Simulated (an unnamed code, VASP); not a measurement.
Ga: VASP beside the unnamed code

```
Ga
1.0
    -1.40400    1.40400    2.27358
     1.40400   -1.40400    2.27358
     1.40400    1.40400   -2.27358
Ga
1
Direct
  0.00000 0.00000 0.00000
```

Change from the starting cell: strain +0.0200 x Voigt [0, 0, 1, 0, 0, 0], atoms carried along.

Alike in both runs: task single point; functional PBEsol; k mesh 24 × 24 × 24; occupations gaussian, width 0.15 eV; no spin polarisation.

|  | VASP | unnamed code |
| --- | --- | --- |
| version | VASP 6.6.1 | unnamed code |
| potentials or method | VASP PAW PBE potentials, release 64 (Ga_d) | scalar-relativistic, plane waves, PAW |
| plane-wave cutoff (eV) | 520 | 420 |
| valence electrons in the cell | 13 | 13 |

VASP gave:

```
gap on the k mesh at the Fermi level (eV) : none
pressure (GPa)                            : -0.6
```

Task: What did the unnamed code give for the same quantities?

Result: gap on the k mesh at the Fermi level (eV): none; pressure (GPa): -0.7.

VASP's potentials were made for PBE, not for PBEsol. A gap of «none» marks a metal or a gap that the smearing closes.

How long it took:

- unnamed code: 9.5 s of wall time on 1 thread of an Arm Neoverse V2, started by `dft run input.yaml --threads 1 --pin off --max-ram 2560MiB --backend cpu --events-out ev --progress --plain --runs-dir out`.

Each run was timed once on a shared host, so it is rough. A time includes anything else that the run computed. The unnamed code was a development build. These times show the scale of the cost.
